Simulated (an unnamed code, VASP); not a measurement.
TiGe in VASP and in the unnamed code

```
CELL_PARAMETERS angstrom
0.00000 2.92304 2.92304
2.92304 0.00000 2.92304
2.92304 2.92304 0.00000
ATOMIC_POSITIONS crystal
Ti 0.00000 0.00000 0.00000
Ge 0.25000 0.25000 0.25000
```

Alike in both runs: functional PBE; k mesh 10 × 10 × 10; occupations gaussian, width 0.01 eV; no spin polarisation.

The unnamed code relaxed the structure, and its values are those at the end. VASP's run is a single point on that final structure, the one shown.

```csv
,VASP,unnamed code
version,VASP 6.6.1,unnamed code
potentials or method,"VASP PAW PBE potentials, release 64 (Ti_sv, Ge_d)","scalar-relativistic, plane waves, PAW"
plane-wave cutoff (eV),500,420
valence electrons in the cell,26,26
```

The unnamed code gave:

| Item | Value |
| --- | --- |
| gap on the k mesh at the Fermi level (eV) | 0.25 |
| least direct gap on the mesh (eV) | 0.25 |
| pressure (GPa) | 0.0 |

Problem. Which values does VASP return?

Solution. gap on the k mesh at the Fermi level (eV): 0.25; least direct gap on the mesh (eV): 0.25; pressure (GPa): 0.1.
